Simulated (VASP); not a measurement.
# W4S in VASP: relaxation of the atoms with PBE

Aim: the relaxation of the atoms of W4S with PBE.

All numbers are computed with VASP 6.6.1; they aren't measurements. Logs are shortened: lines on timing, memory, paths and dates and some standing lists are left out, and cuts for length are marked.

## 1. The cell of the first run

The cell holds a slab with vacuum, 5 atoms: a = 3.184 Å, b = 3.184 Å, c = 20.143 Å, α = 90.00°, β = 90.00°, γ = 90.00°.

## 2. Relaxation of the atoms, PBE

File INCAR:

```
SYSTEM = W4S
PREC = Accurate ; ENCUT = 450
EDIFF = 1E-7 ; ISMEAR = 0
SIGMA = 0.1 ; LREAL = .False.
LASPH = .True. ; NELM = 120
ALGO = Normal ; ISIF = 2
LWAVE = .False. ; LCHARG = .False.
LDIPOL = .True. ; IDIPOL = 3
DIPOL = 0.5 0.5 0.349 ; GGA = PE
IBRION = 2 ; NSW = 36
EDIFFG = -0.025 ; GGA_COMPAT = .False.
NELMIN = 4 ; NELMDL = -8
```

File KPOINTS:

```
Automatic mesh
0
Gamma
  8 8 1
  0 0 0
```

File POSCAR:

```
W4S
1.0
    3.1836991688      0.0000000000      0.0000000000
    0.0000000000      3.1836991688      0.0000000000
    0.0000000000      0.0000000000     20.1425775749
W S
4 1
Selective dynamics
Direct
    0.5000000000      0.5000000000      0.1985843165  F F F
    0.0000000000      0.0000000000      0.2776134069  F F F
    0.5000000000      0.5000000000      0.3599451800  F F F
    0.0000000000      0.0000000000      0.4290700901  F F F
    0.5000000000      0.5000000000      0.4806784980  F F T
```

Potentials or basis: VASP PAW PBE potentials, release 64 (W_sv, S).

Launch:

```console
> cat potpaw_PBE.64/W_sv/POTCAR potpaw_PBE.64/S/POTCAR > POTCAR
> mpirun -np 1 vasp_std > vasp.out
```

OUTCAR:

```text
SYSTEM = W4S
   PREC = Accurate
   ENCUT = 450
   EDIFF = 1E-7
   ISMEAR = 0
   LREAL = .False.
   LASPH = .True.
   NELM = 120
   ISIF = 2
   GGA = PE
   IBRION = 2
   NSW = 36
   EDIFFG = -0.025
   NELMIN = 4
   NELMDL = -8

 ion  position               nearest neighbor table
   1  0.500  0.500  0.199-   2 2.76   2 2.76   2 2.76   2 2.76   3 3.25
   2  0.000  0.000  0.278-   1 2.76   1 2.76   1 2.76   1 2.76   3 2.80   3 2.80   3 2.80   3 2.80
                             4 3.05
   3  0.500  0.500  0.360-   5 2.43   4 2.65   4 2.65   4 2.65   4 2.65   2 2.80   2 2.80   2 2.80
                             2 2.80   1 3.25
   4  0.000  0.000  0.429-   5 2.48   5 2.48   5 2.48   5 2.48   3 2.65   3 2.65   3 2.65   3 2.65
                             2 3.05
   5  0.500  0.500  0.481-   3 2.43   4 2.48   4 2.48   4 2.48   4 2.48

  LATTYP: Found a simple tetragonal cell.
 ALAT       =     3.1836991688
 C/A-ratio  =     6.3267841925

  Lattice vectors:

 A1 = (   3.1836991688,   0.0000000000,   0.0000000000)
 A2 = (   0.0000000000,   3.1836991688,   0.0000000000)
 A3 = (   0.0000000000,   0.0000000000,  20.1425775749)

Analysis of symmetry for initial positions (statically):
=====================================================================
 Subroutine PRICEL returns:
 Original cell was already a primitive cell.

 Routine SETGRP: Setting up the symmetry group for a
 simple tetragonal supercell.

 Subroutine GETGRP returns: Found  8 space group operations
 (whereof  8 operations were pure point group operations)
 out of a pool of 16 trial point group operations.

The static configuration has the point symmetry C_4v.

Analysis of symmetry for dynamics (positions and initial velocities):
=====================================================================
 Subroutine PRICEL returns:
 Original cell was already a primitive cell.

 Routine SETGRP: Setting up the symmetry group for a
 simple tetragonal supercell.

 Subroutine GETGRP returns: Found  8 space group operations
 (whereof  8 operations were pure point group operations)
 out of a pool of 16 trial point group operations.

The dynamic configuration has the point symmetry C_4v.

Analysis of constrained symmetry for selective dynamics:
=====================================================================
 Subroutine PRICEL returns:
 Original cell was already a primitive cell.

 Routine SETGRP: Setting up the symmetry group for a
 simple tetragonal supercell.

 Subroutine GETGRP returns: Found  8 space group operations
 (whereof  8 operations were pure point group operations)
 out of a pool of 16 trial point group operations.

The constrained configuration has the point symmetry C_4v.

 Subroutine INISYM returns: Found  8 space group operations
 (whereof  8 operations are pure point group operations),
 and found     1 'primitive' translations

----------------------------------------------------------------------------------------

                                     Primitive cell

  volume of cell :     204.1640

  direct lattice vectors                    reciprocal lattice vectors
     3.183699169  0.000000000  0.000000000     0.314100029  0.000000000  0.000000000
     0.000000000  3.183699169  0.000000000     0.000000000  0.314100029  0.000000000
     0.000000000  0.000000000 20.142577575     0.000000000  0.000000000  0.049646079

  length of vectors
     3.183699169  3.183699169 20.142577575     0.314100029  0.314100029  0.049646079

  position of ions in fractional coordinates (direct lattice)
     0.500000000  0.500000000  0.198584317
     0.000000000  0.000000000  0.277613407
     0.500000000  0.500000000  0.359945180
     0.000000000  0.000000000  0.429070090
     0.500000000  0.500000000  0.480678498

  ion indices of the primitive-cell ions
   primitive index   ion index
                 1           1
                 2           2
                 3           3
                 4           4
                 5           5

----------------------------------------------------------------------------------------

 KPOINTS: Automatic mesh

Automatic generation of k-mesh.
 Grid dimensions read from file:
 generate k-points for:    8    8    1

 Generating k-lattice:

  Cartesian coordinates                     Fractional coordinates (reciprocal lattice)
     0.039262504  0.000000000  0.000000000     0.125000000  0.000000000  0.000000000
     0.000000000  0.039262504  0.000000000     0.000000000  0.125000000  0.000000000
     0.000000000  0.000000000  0.049646079     0.000000000  0.000000000  1.000000000

  Length of vectors
     0.039262504  0.039262504  0.049646079

  Shift w.r.t. Gamma in fractional coordinates (k-lattice)
     0.000000000  0.000000000  0.000000000

 Subroutine IBZKPT returns following result:
 ===========================================

 Found     15 irreducible k-points:

 Following reciprocal coordinates:
            Coordinates               Weight
  0.000000  0.000000  0.000000      1.000000
  0.125000  0.000000  0.000000      4.000000
  0.250000  0.000000  0.000000      4.000000
  0.375000  0.000000  0.000000      4.000000
  0.500000  0.000000  0.000000      2.000000
  0.125000  0.125000  0.000000      4.000000
  0.250000  0.125000  0.000000      8.000000
  0.375000  0.125000  0.000000      8.000000
  0.500000  0.125000  0.000000      4.000000
  0.250000  0.250000  0.000000      4.000000
  0.375000  0.250000  0.000000      8.000000
  0.500000  0.250000  0.000000      4.000000
  0.375000  0.375000  0.000000      4.000000
  0.500000  0.375000  0.000000      4.000000
  0.500000  0.500000  0.000000      1.000000
   k-points           NKPTS =     15   k-points in BZ     NKDIM =     15   number of bands    NBANDS=     37
   number of dos      NEDOS =    301   number of ions     NIONS =      5
   total plane-waves  NPLWV =  80640
   dimension x,y,z NGX =    24 NGY =   24 NGZ =  140
   dimension x,y,z NGXF=    48 NGYF=   48 NGZF=  280
   ions per type =               4   1
   NGX,Y,Z   is equivalent  to a cutoff of  12.53, 12.53, 11.55 a.u.
   NGXF,Y,Z  is equivalent  to a cutoff of  25.06, 25.06, 23.11 a.u.
 SYSTEM =  W4S
   PREC   = accura    normal or accurate (medium, high low for compatibility)
   ISTART =      0    job   : 0-new  1-cont  2-samecut
   ICHARG =      2    charge: 1-file 2-atom 10-const
   ISPIN  =      1    spin polarized calculation?
   LNONCOLLINEAR =      F non collinear calculations
   LSORBIT =      F    spin-orbit coupling
   LASPH  =      T    aspherical Exc in radial PAW
   ENCUT  =  450.0 eV  33.07 Ry    5.75 a.u.   5.51  5.51 34.84*2*pi/ulx,y,z
   NELM   =    120;   NELMIN=  4; NELMDL= -8     # of ELM steps
   EDIFF  = 0.1E-06   stopping-criterion for ELM
   LREAL  =      F    real-space projection
   EDIFFG = -.3E-01   stopping-criterion for IOM
   NSW    =     36    number of steps for IOM
   IBRION =      2    ionic relax: 0-MD 1-quasi-New 2-CG
   NFREE  =      1    steps in history (QN), initial steepest desc. (CG)
   ISIF   =      2    stress and relaxation
   ISYM   =      2    0-nonsym 1-usesym 2-fastsym
   POTIM  = 0.5000    time-step for ionic-motion
   TEBEG  =    0.0;   TEEND  =   0.0 temperature during run
   PSTRESS=    0.0 pullay stress
   NELECT =      62.0000    total number of electrons
   NUPDOWN=      -1.0000    fix difference up-down
   EMIN   =  10.00;   EMAX   =-10.00  energy-range for DOS
   EFERMI =   0.00;   METHOD = LEGACY
   ISMEAR =     0;   SIGMA  =   0.10  broadening in eV -4-tet -1-fermi 0-gaus
   EFERMI_NEDOS =   21; number of points for ismear=-14 and -15
   IALGO  =     38    algorithm
   IMIX   =      4    mixing-type and parameters
     AMIX     =   0.40;   BMIX     =  1.00
     AMIX_MAG =   1.60;   BMIX_MAG =  1.00
  volume/ion in A,a.u.               =      40.83       275.55
  Fermi-wavevector in a.u.,A,eV,Ry     =   1.100388  2.079431 16.474654  1.210853
  Thomas-Fermi vector in A             =   2.236798
   LORBIT       =      0    0 simple, 1 ext, 2 COOP (PROOUT), +10 PAW based schemes
   GGA     = PE    functional components
   LHFCALC =     F    Hartree Fock is set to
   AEXX    =    0.0000 exact exchange contribution
   IVDW    =     0    specifies the selected vdW correction
   LEPSILON=     F    determine dielectric tensor
   LRPA    =     F    only Hartree local field effects (RPA)
 conjugate gradient relaxation of ions
 non-spin polarized calculation
 Gauss-broadening in eV      SIGMA  =   0.10
  energy-cutoff  :      450.00
  volume of cell :      204.16
 maximum number of plane-waves:      4485
 NGX is ok and might be reduce to    24
   NGX = 11   NGY = 11   NGZ = 69

--------------------------------------- Ionic step        1  -------------------------------------------

 number of electron      61.9999992 magnetization

 Free energy of the ion-electron system (eV)
  ---------------------------------------------------
  ext. energy  EPLUGINS =         0.00000000
  ---------------------------------------------------
  free energy    TOTEN  =       -52.73955737 eV

  energy without entropy =      -52.71428235  energy(sigma->0) =      -52.72691986

------------------------ aborting loop because EDIFF is reached ----------------------------------------

  FORCE on cell =-STRESS in cart. coord.  units (eV):
  Direction    XX          YY          ZZ          XY          YZ          ZX
  --------------------------------------------------------------------------------------
  -------------------------------------------------------------------------------------
  Total        0.2323376      0.2323376      3.5249136      0.0000000      0.0000000      0.0000000
  in kB        1.8232699      1.8232699     27.6617701      0.0000000      0.0000000      0.0000000
  external PRESSURE =      10.4361033 kB  Pullay stress =       0.0000000 kB
[... 28 lines left out ...]
 number of electron      61.9999993 magnetization

------------------------ aborting loop because EDIFF is reached ----------------------------------------

 vacuum level on the upper side and lower side of the slab       (xc-potential included)        -0.224        -0.115

  FORCE on cell =-STRESS in cart. coord.  units (eV):
  Direction    XX          YY          ZZ          XY          YZ          ZX
  --------------------------------------------------------------------------------------
  -------------------------------------------------------------------------------------
  Total       -1.0028088     -1.0028088      1.1495302      0.0000000     -0.0000000      0.0000000
  in kB       -7.8695452     -7.8695452      9.0209416      0.0000000     -0.0000000      0.0000000
  external PRESSURE =      -2.2393830 kB  Pullay stress =       0.0000000 kB
[... 20 lines left out ...]
  FREE ENERGIE OF THE ION-ELECTRON SYSTEM (eV)
  ---------------------------------------------------
  free  energy   TOTEN  =       -52.8852553009 eV

  energy  without entropy=      -52.8531670413  energy(sigma->0) =      -52.86921117

 dipolmoment           0.000000      0.000000     -0.062411 electrons x Angstroem

--------------------------------------- Ionic step        3  -------------------------------------------

 number of electron      61.9999992 magnetization

------------------------ aborting loop because EDIFF is reached ----------------------------------------
[... 34 lines left out ...]
--------------------------------------- Ionic step        4  -------------------------------------------

 number of electron      61.9999992 magnetization

 dipolmoment           0.000000      0.000000      0.008393 electrons x Angstroem

 Free energy of the ion-electron system (eV)
  ---------------------------------------------------
  ext. energy  EPLUGINS =         0.00000000
  ---------------------------------------------------
  free energy    TOTEN  =       -52.93313671 eV

  energy without entropy =      -52.90707561  energy(sigma->0) =      -52.92010616

 E-fermi :   1.7544     XC(G=0):  -6.0172

 val. band max:        1.7419884897   @ k =   0.2500   0.0000   0.0000
 cond. band min:       1.7740466083   @ k =   0.3750   0.2500   0.0000
 fundamental gap:      0.0320581186
 Fermi energy:         1.7543807821

 k-point     1 :       0.0000    0.0000    0.0000
  band No.  band energies     occupation
      1     -72.7730      2.00000
      2     -72.4449      2.00000
      3     -72.3410      2.00000
      4     -72.2416      2.00000
      5     -37.2176      2.00000
      6     -37.2176      2.00000
[... 589 lines left out ...]
     36       4.1959      0.00000
     37       4.3812      0.00000

------------------------ aborting loop because EDIFF is reached ----------------------------------------

 vacuum level on the upper side and lower side of the slab       (xc-potential included)         0.068        -0.078

  FORCE on cell =-STRESS in cart. coord.  units (eV):
  Direction    XX          YY          ZZ          XY          YZ          ZX
  --------------------------------------------------------------------------------------
  -------------------------------------------------------------------------------------
  Total       -2.1938861     -2.1938861     -1.0399342      0.0000000      0.0000000     -0.0000000
  in kB      -17.2165278    -17.2165278     -8.1608865      0.0000000      0.0000000     -0.0000000
  external PRESSURE =     -14.1979807 kB  Pullay stress =       0.0000000 kB
[... 20 lines left out ...]
  FREE ENERGIE OF THE ION-ELECTRON SYSTEM (eV)
  ---------------------------------------------------
  free  energy   TOTEN  =       -52.9331367118 eV

  energy  without entropy=      -52.9070756054  energy(sigma->0) =      -52.92010616

 reached required accuracy - stopping structural energy minimisation

 vacuum level on the upper side and lower side of the slab         6.010         5.861
```

Wall time 5.2 min (1 thread of Intel Xeon Platinum 8488C (Sapphire Rapids), shared host); peak memory 0.31 GiB.

Results:

| Quantity | Value |
| --- | --- |
| Free energy | -52.9331 eV |
| Energy gained by relaxing | 38.7 meV/atom |
| Ionic steps | 4 |
| Band gap on the k mesh | zero (bands 31 and 32 overlap by 1.86 eV) |

Step by step:
```
step  energy change (eV)  largest force on free atoms (eV/Å)  pressure (GPa)
   1              0.0000                              2.0861            1.04
   2             -0.1457                              0.8819           -0.22
   3             -0.1933                              0.0674           -1.50
   4             -0.1936                              0.0041           -1.42
```

Final structure:
```
W S
1.0
     3.18370    0.00000    0.00000
     0.00000    3.18370    0.00000
     0.00000    0.00000   20.14258
W S
4 1
Direct
  0.50000 0.50000 0.19858
  0.00000 0.00000 0.27761
  0.50000 0.50000 0.35995
  0.00000 0.00000 0.42907
  0.50000 0.50000 0.49136
```

Caveat: spin-orbit coupling is left out, which moves the levels of the heavy elements.

The gap in the log of VASP goes by the Fermi energy; the results here count the filled bands.